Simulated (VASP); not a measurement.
A run of VASP 6.6.1 is set up as follows.

The input INCAR:

```
ALGO = Normal
DIPOL = 0.5 0.5 0.500
EDIFF = 1E-6
ENCUT = 520
GGA = PE
GGA_COMPAT = F
IDIPOL = 3
ISIF = 2
ISMEAR = 0
LASPH = T
LCHARG = F
LDIPOL = T
LREAL = F
LWAVE = F
NBANDS = 73
NELM = 120
NELMDL = -8
PREC = Accurate
SIGMA = 0.05
```

KPOINTS

```
k-points
0
Gamma
  7 7 1
```

The input POSCAR:

```
TiO2
1.0
    3.7992165382      0.0000000000      0.0000000000
    0.0000000000      3.7992165382      0.0000000000
    0.0000000000      0.0000000000     25.5407559876
O Ti
10 5
Direct
    0.5000000000      0.0000000000      0.2931400804
    0.0000000000      0.5000000000      0.3274157043
    0.5000000000      0.5000000000      0.3883504895
    0.0000000000      0.0000000000      0.4216578088
    0.0000000000      0.5000000000      0.4833745341
    0.5000000000      0.0000000000      0.5166254653
    0.0000000000      0.0000000000      0.5783421922
    0.5000000000      0.5000000000      0.6116495104
    0.5000000000      0.0000000000      0.6725842968
    0.0000000000      0.5000000000      0.7068599197
    0.5000000000      0.5000000000      0.3126099988
    0.0000000000      0.5000000000      0.4047527525
    0.0000000000      0.0000000000      0.4999999998
    0.5000000000      0.0000000000      0.5952472470
    0.5000000000      0.5000000000      0.6873900004
```

Potentials or basis: VASP PAW PBE potentials, release 64 (O, Ti_sv).

Launch:

```console
$ cat potpaw_PBE.64/O/POTCAR potpaw_PBE.64/Ti_sv/POTCAR > POTCAR
$ mpirun -np 1 vasp_std > vasp.out
```

Problem. What does it give for the band gap on the k mesh?

Solution. 1.43 eV (least direct gap 1.77 eV).

Problem. Estimate the largest force.

Solution. 0.075 eV/Å.

Forces in eV/Å, atoms in the order of the input:
```
O    0.000  0.000 -0.020
O    0.000  0.000 -0.017
O    0.000  0.000  0.036
O    0.000  0.000 -0.020
O    0.000  0.000  0.021
O    0.000  0.000 -0.021
O    0.000  0.000  0.020
O    0.000  0.000 -0.036
O    0.000  0.000  0.017
O    0.000  0.000  0.020
Ti   0.000  0.000 -0.075
Ti   0.000  0.000  0.005
Ti   0.000  0.000  0.000
Ti   0.000  0.000 -0.005
Ti   0.000  0.000  0.075
```

Cost: the PBE single point behind this (15 atoms in its input) took 10 min of wall time on one MPI rank of virtual AMD Turin. The host was shared with other jobs.
